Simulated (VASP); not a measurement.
# NaTlTe2 (R3m) in VASP: notebook, part 2 of 2

VASP 6.6.1. Earlier steps stand in the parts before.

### Step 3. Single point, LDA

This run uses another cell than the first one, of 37.80 Å³/atom.

INCAR reads:

```
SYSTEM = NaTlTe2
PREC = Accurate ; ENCUT = 520
EDIFF = 1E-6 ; ISMEAR = -1
SIGMA = 0.02 ; LREAL = .FALSE.
LASPH = .TRUE. ; NELM = 100
ALGO = Normal ; ISIF = 2
LWAVE = .FALSE. ; LCHARG = .FALSE.
GGA = CA ; NBANDS = 24
```

KPOINTS reads:

```
Automatic mesh
0
G
  6 6 6
  0 0 0
```

POSCAR reads:

```
NaTlTe2
1.0
    2.3329404248      1.3469237823      8.0187543279
   -2.3329404248      1.3469237823      8.0187543279
    0.0000000000     -2.6938475646      8.0187543279
Na Tl Te
1 1 2
Direct
    1.0039181369      0.0039181369      0.0039181369
    0.4914945645      0.4914945645      0.4914945645
    0.3793043684      0.3793043684      0.3793043684
    0.8752829303      0.8752829303      0.8752829303
```

Potentials or basis: VASP PAW LDA potentials, release 64 (Na_pv, Tl_d, Te).

The run is started by

```bash
cat potpaw_LDA.64/Na_pv/POTCAR potpaw_LDA.64/Tl_d/POTCAR potpaw_LDA.64/Te/POTCAR > POTCAR
mpirun -np 1 vasp_std > vasp.out
```

OUTCAR:

```text
SYSTEM = NaTlTe2
   PREC = Accurate
   ENCUT = 520
   EDIFF = 1E-6
   ISMEAR = -1
   LREAL = .FALSE.
   LASPH = .TRUE.
   NELM = 100
   ISIF = 2
   GGA = CA

 ion  position               nearest neighbor table
   1  0.004  0.004  0.004-   3 2.88   3 2.88   3 2.88   4 3.09
   2  0.491  0.491  0.491-   3 2.70   4 2.95   4 2.95   4 2.95
   3  0.379  0.379  0.379-   2 2.70   1 2.88   1 2.88   1 2.88
   4  0.875  0.875  0.875-   2 2.95   2 2.95   2 2.95   1 3.09

  LATTYP: Found a trigonal (rhomboedric) cell.
 ALAT       =     8.4591510019
 COS(alpha) =     0.8478809033

  Lattice vectors:

 A1 = (   2.3329404248,   1.3469237823,   8.0187543279)
 A2 = (  -2.3329404248,   1.3469237823,   8.0187543279)
 A3 = (   0.0000000000,  -2.6938475646,   8.0187543279)

Analysis of symmetry for initial positions (statically):
=====================================================================
 Subroutine PRICEL returns:
 Original cell was already a primitive cell.

 Routine SETGRP: Setting up the symmetry group for a
 trigonal (rhombohedral) supercell.

 Subroutine GETGRP returns: Found  6 space group operations
 (whereof  6 operations were pure point group operations)
 out of a pool of 12 trial point group operations.

The static configuration has the point symmetry C_3v.

Analysis of symmetry for dynamics (positions and initial velocities):
=====================================================================
 Subroutine PRICEL returns:
 Original cell was already a primitive cell.

 Routine SETGRP: Setting up the symmetry group for a
 trigonal (rhombohedral) supercell.

 Subroutine GETGRP returns: Found  6 space group operations
 (whereof  6 operations were pure point group operations)
 out of a pool of 12 trial point group operations.

The dynamic configuration has the point symmetry C_3v.

 Subroutine INISYM returns: Found  6 space group operations
 (whereof  6 operations are pure point group operations),
 and found     1 'primitive' translations

----------------------------------------------------------------------------------------

                                     Primitive cell

  volume of cell :     151.1837

  direct lattice vectors                    reciprocal lattice vectors
     2.332940425  1.346923782  8.018754328     0.214321804  0.123738751  0.041569216
    -2.332940425  1.346923782  8.018754328    -0.214321804  0.123738751  0.041569216
     0.000000000 -2.693847565  8.018754328     0.000000000 -0.247477502  0.041569216

  length of vectors
     8.459151002  8.459151002  8.459151002     0.250944444  0.250944444  0.250944444

  position of ions in fractional coordinates (direct lattice)
     0.003918137  0.003918137  0.003918137
     0.491494565  0.491494565  0.491494565
     0.379304368  0.379304368  0.379304368
     0.875282930  0.875282930  0.875282930

  ion indices of the primitive-cell ions
   primitive index   ion index
                 1           1
                 2           2
                 3           3
                 4           4

----------------------------------------------------------------------------------------

 KPOINTS: Automatic mesh

Automatic generation of k-mesh.
 Grid dimensions read from file:
 generate k-points for:    6    6    6

 Generating k-lattice:

  Cartesian coordinates                     Fractional coordinates (reciprocal lattice)
     0.035720301  0.020623125  0.006928203     0.166666667  0.000000000  0.000000000
    -0.035720301  0.020623125  0.006928203     0.000000000  0.166666667  0.000000000
     0.000000000 -0.041246250  0.006928203     0.000000000  0.000000000  0.166666667

  Length of vectors
     0.041824074  0.041824074  0.041824074

  Shift w.r.t. Gamma in fractional coordinates (k-lattice)
     0.000000000  0.000000000  0.000000000

 Subroutine IBZKPT returns following result:
 ===========================================

 Found     32 irreducible k-points:

 Following reciprocal coordinates:
            Coordinates               Weight
  0.000000  0.000000  0.000000      1.000000
  0.166667 -0.000000  0.000000      6.000000
  0.333333  0.000000  0.000000      6.000000
  0.500000 -0.000000  0.000000      3.000000
  0.166667  0.166667  0.000000      6.000000
  0.333333  0.166667  0.000000     12.000000
[... 16 lines left out ...]
  0.500000  0.500000  0.166667      6.000000
 -0.333333  0.500000  0.166667     12.000000
 [... further k-points ...]
   k-points           NKPTS =     32   k-points in BZ     NKDIM =     32   number of bands    NBANDS=     24
   number of dos      NEDOS =    301   number of ions     NIONS =      4
   total plane-waves  NPLWV = 262144
   dimension x,y,z NGX =    64 NGY =   64 NGZ =   64
   dimension x,y,z NGXF=   128 NGYF=  128 NGZF=  128
   ions per type =               1   1   2
   NGX,Y,Z   is equivalent  to a cutoff of  12.58, 12.58, 12.58 a.u.
   NGXF,Y,Z  is equivalent  to a cutoff of  25.16, 25.16, 25.16 a.u.
 SYSTEM =  NaTlTe2
   PREC   = accura    normal or accurate (medium, high low for compatibility)
   ISTART =      0    job   : 0-new  1-cont  2-samecut
   ICHARG =      2    charge: 1-file 2-atom 10-const
   ISPIN  =      1    spin polarized calculation?
   LNONCOLLINEAR =      F non collinear calculations
   LSORBIT =      F    spin-orbit coupling
   LASPH  =      T    aspherical Exc in radial PAW
   ENCUT  =  520.0 eV  38.22 Ry    6.18 a.u.  15.73 15.73 15.73*2*pi/ulx,y,z
   NELM   =    100;   NELMIN=  2; NELMDL= -5     # of ELM steps
   EDIFF  = 0.1E-05   stopping-criterion for ELM
   LREAL  =      F    real-space projection
   EDIFFG = 0.1E-04   stopping-criterion for IOM
   NSW    =      0    number of steps for IOM
   IBRION =     -1    ionic relax: 0-MD 1-quasi-New 2-CG
   NFREE  =      0    steps in history (QN), initial steepest desc. (CG)
   ISIF   =      2    stress and relaxation
   ISYM   =      2    0-nonsym 1-usesym 2-fastsym
   POTIM  = 0.5000    time-step for ionic-motion
   TEBEG  =    0.0;   TEEND  =   0.0 temperature during run
   PSTRESS=    0.0 pullay stress
   NELECT =      32.0000    total number of electrons
   NUPDOWN=      -1.0000    fix difference up-down
   EMIN   =  10.00;   EMAX   =-10.00  energy-range for DOS
   EFERMI =   0.00;   METHOD = LEGACY
   ISMEAR =    -1;   SIGMA  =   0.02  broadening in eV -4-tet -1-fermi 0-gaus
   EFERMI_NEDOS =   21; number of points for ismear=-14 and -15
   IALGO  =     38    algorithm
   IMIX   =      4    mixing-type and parameters
     AMIX     =   0.40;   BMIX     =  1.00
     AMIX_MAG =   1.60;   BMIX_MAG =  1.00
  volume/ion in A,a.u.               =      37.80       255.06
  Fermi-wavevector in a.u.,A,eV,Ry     =   0.975641  1.843693 12.951041  0.951875
  Thomas-Fermi vector in A             =   2.106196
   LORBIT       =      0    0 simple, 1 ext, 2 COOP (PROOUT), +10 PAW based schemes
   GGA     = CA    functional components
   LHFCALC =     F    Hartree Fock is set to
   AEXX    =    0.0000 exact exchange contribution
   IVDW    =     0    specifies the selected vdW correction
   LEPSILON=     F    determine dielectric tensor
   LRPA    =     F    only Hartree local field effects (RPA)
 non-spin polarized calculation
  energy-cutoff  :      520.00
  volume of cell :      151.18
 maximum number of plane-waves:      4092
   NGX = 31   NGY = 31   NGZ = 31

 number of electron      32.0000004 magnetization

 Free energy of the ion-electron system (eV)
  ---------------------------------------------------
  ext. energy  EPLUGINS =         0.00000000
  ---------------------------------------------------
  free energy    TOTEN  =       -12.95067727 eV

  energy without entropy =      -12.94880307  energy(sigma->0) =      -12.94974017

 E-fermi :   2.4173     XC(G=0):  -8.1370

 val. band max:        2.3980453293   @ k =   0.3333   0.3333   0.3333
 cond. band min:       2.4252757647   @ k =   0.1667   0.1667   0.1667
 fundamental gap:      0.0272304354
 Fermi energy:         2.4172739883

 k-point     1 :       0.0000    0.0000    0.0000
  band No.  band energies     occupation
      1     -20.5725      2.00000
      2     -20.5691      2.00000
      3     -20.5691      2.00000
      4      -9.5530      2.00000
      5      -9.1819      2.00000
      6      -9.1819      2.00000
[... 637 lines left out ...]
     23       9.3253      0.00000
     24       9.7617      0.00000

 [... further k-points ...]

------------------------ aborting loop because EDIFF is reached ----------------------------------------

  FORCE on cell =-STRESS in cart. coord.  units (eV):
  Direction    XX          YY          ZZ          XY          YZ          ZX
  --------------------------------------------------------------------------------------
  -------------------------------------------------------------------------------------
  Total        0.0286180      0.0286180      0.0724608      0.0000000      0.0000000      0.0000000
  in kB        0.3032808      0.3032808      0.7679071      0.0000000      0.0000000      0.0000000
  external PRESSURE =       0.4581562 kB  Pullay stress =       0.0000000 kB

 VOLUME and BASIS-vectors are now :
 -----------------------------------------------------------------------------
  energy-cutoff  :      520.00
  volume of cell :      151.18
      direct lattice vectors                 reciprocal lattice vectors
     2.332940425  1.346923782  8.018754328     0.214321804  0.123738751  0.041569216
    -2.332940425  1.346923782  8.018754328    -0.214321804  0.123738751  0.041569216
     0.000000000 -2.693847565  8.018754328     0.000000000 -0.247477502  0.041569216

 POSITION                                       TOTAL-FORCE (eV/Angst)
 -----------------------------------------------------------------------------------
      0.00000      0.00000      0.09426         0.000000     -0.000000     -0.005752
      0.00000      0.00000     11.82352         0.000000      0.000000      0.005200
      0.00000      0.00000      9.12465         0.000000     -0.000000     -0.009848
      0.00000      0.00000     21.05604         0.000000      0.000000      0.010399
 -----------------------------------------------------------------------------------
    total drift:                                0.000000      0.000000      0.000396

  FREE ENERGIE OF THE ION-ELECTRON SYSTEM (eV)
  ---------------------------------------------------
  free  energy   TOTEN  =       -12.9506772693 eV

  energy  without entropy=      -12.9488030663  energy(sigma->0) =      -12.94974017
```

stdout:

```text
POSCAR found type information on POSCAR NaTlTe
 POSCAR found :  3 types and       4 ions
 scaLAPACK will be used
 LDA part: xc-table for (Slater(with rela. corr.)+CA(PZ))
 , standard interpolation
 POSCAR, INCAR and KPOINTS ok, starting setup
 FFT: planning ... GRIDC
 FFT: planning ... GRID_SOFT
 FFT: planning ... GRID
 WAVECAR not read
 entering main loop
```

It took 4.4 min on 1 thread of Intel Xeon Platinum 8488C (Sapphire Rapids), shared host; peak memory 0.48 GiB.

Results:

| Property | Result |
| --- | --- |
| Free energy | -12.9507 eV |
| Pressure | 0.0 GPa |
| Largest force | 0.010 eV/Å |
| Band gap on the k mesh | zero (bands 16 and 17 overlap by 0.05 eV) |

Forces in eV/Å, atoms in the order of the input:
```
Na   0.000  0.000 -0.006
Tl   0.000  0.000  0.005
Te   0.000  0.000 -0.010
Te   0.000  0.000  0.010
```

Caveat: spin-orbit coupling is left out, which moves the levels of the heavy elements.
